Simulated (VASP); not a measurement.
A run of VASP 6.6.1:

INCAR

```
PREC     = Accurate       # precision mode
ENCUT    = 520            # plane-wave cutoff, eV
EDIFF    = 1E-6           # SCF threshold, eV
ISMEAR   = 0              # smearing method
SIGMA    = 0.15           # smearing width, eV
LREAL    = F              # projectors in reciprocal space
LASPH    = T              # aspherical terms in the spheres
NELM     = 120            # most SCF steps
ALGO     = Normal         # electronic algorithm
ISIF     = 2              # what is computed and relaxed
LWAVE    = F              # write WAVECAR
LCHARG   = T              # write CHGCAR
GGA      = PE             # functional
LELF     = T              # ELF
LVHAR    = T            
NBANDS   = 28             # bands
GGA_COMPAT= F
```

File KPOINTS:

```
Automatic mesh
0
Gamma
  6 6 6
```

The input POSCAR:

```
Si8N
1.0
    4.7218258405      2.7261474201      1.8874557466
   -4.7218258405      2.7261474201      1.8874557466
    0.0000000000     -5.4522948402      1.8874557466
Si N
8 1
Direct
    0.0198044603      0.7179030939      0.5216794332
    0.9801955397      0.2820969061      0.4783205668
    0.7140043589      0.7140043589      0.7140043589
    0.2820969061      0.4783205668      0.9801955397
    0.4783205668      0.9801955397      0.2820969061
    0.7179030939      0.5216794332      0.0198044603
    0.2859956411      0.2859956411      0.2859956411
    0.5216794332      0.0198044603      0.7179030939
    0.4679030939      0.1883460998     -0.5635288730
```

Potentials or basis: VASP PAW PBE potentials, release 64 (Si, N).

Run with:

```sh
$ cat potpaw_PBE.64/Si/POTCAR potpaw_PBE.64/N/POTCAR > POTCAR
$ mpirun -np 1 vasp_std > vasp.out
```

Hardware: 1 thread of Oxide Virtual Turin-like Processor, on a shared host.

Question: How long does it take, and how much memory?

Answer: Wall time 11 min on 1 thread of Oxide Virtual Turin-like Processor, on a shared host, peak memory 0.5 GiB. Counts: scf iterations 16, k points 112.
